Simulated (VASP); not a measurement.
Mn:

```xyz
2
Lattice="2.4792 0.0000 0.0000 -1.2396 2.1470 0.0000 0.0000 0.0000 4.0254" Properties=species:S:1:pos:R:3 pbc="T T T"
Mn    0.0000    1.4313    1.0063
Mn    1.2396    0.7157    3.0190
```

Base run:

* Program: VASP 6.6.1
* Functional: PBE
* Potentials or basis: VASP PAW PBE potentials, release 64 (Mn_sv)
* Cutoff: 600 eV
* k mesh: 12 × 12 × 6
* Occupations: gaussian, width 0.1 eV
* Spin: no spin polarisation

Its results: band gap on the k mesh zero (band 15 reaches 14.88 eV, above the bottom of band 16 at 12.86 eV); pressure -3.6 GPa.

Task: The run is repeated on the same cell with these changes: potentials or basis from VASP PAW PBE potentials, release 64 (Mn_sv) to VASP PAW PBE potentials, release 64 (Mn_pv); cutoff from 600 eV to 520 eV; further incar settings from ALGO = Normal; EDIFF = 1e-06; NBANDS = 22 to ALGO = Normal; EDIFF = 1e-06; NBANDS = 20; valence electrons from 30 to 26. What comes out?

Result: Band gap on the k mesh zero (band 13 reaches 11.39 eV, above the bottom of band 14 at 9.38 eV); pressure -0.2 GPa.

Caveats: the run has no spin polarisation.

Of two timed runs behind this (PBE single point; inputs of 2 atoms), the shorter took 14 s of wall time and the longer 33 s, on one MPI rank of AMD EPYC 9R45 (Zen 5) or Intel Xeon Platinum 8375C (Ice Lake). Launch command: `mpirun -np 1 vasp_std > vasp.out`. The hosts were shared with other jobs.
